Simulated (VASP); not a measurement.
Input of a VASP 6.6.1 run:

INCAR

```
SYSTEM = TiTe
PREC = Accurate
ENCUT = 500
EDIFF = 1E-7
ISMEAR = 0
SIGMA = 0.1
LREAL = .False.
LASPH = .True.
NELM = 120
ALGO = Normal
ISIF = 3
LWAVE = .False.
LCHARG = .False.
GGA = PE
IBRION = 2
NSW = 90
EDIFFG = -0.04
GGA_COMPAT = .False.
NELMIN = 4
```

File KPOINTS:

```
Automatic mesh
0
Gamma
  6 6 6
  0 0 0
```

File POSCAR:

```
TiTe
1.0
    3.4230876920      0.0000000000      0.0000000000
    0.0000000000      3.4230876920      0.0000000000
    0.0000000000      0.0000000000      3.4230876920
Ti Te
1 1
Direct
    0.0000000000      0.0000000000      0.0000000000
    0.5000000000      0.5000000000      0.5000000000
```

Potentials or basis: VASP PAW PBE potentials, release 64 (Ti_sv, Te).

Command:

```console
$ cat potpaw_PBE.64/Ti_sv/POTCAR potpaw_PBE.64/Te/POTCAR > POTCAR
$ mpirun -np 1 vasp_std > vasp.out
```

(1) What does it give for the band gap on the k mesh?

(2) What does it give for the space group after relaxing (to 0.1 Å)?

Answers

(1) zero (bands 9 and 10 overlap by 2.56 eV).

(2) Pm-3m (No. 221).

Caveat: spin-orbit coupling is left out, which moves the levels of the heavy elements.

Cost: the PBE cell relaxation behind this (2 atoms in its input) needed 63 s on one MPI rank of Intel Xeon (Emerald Rapids). The host was shared, so the time is rough.
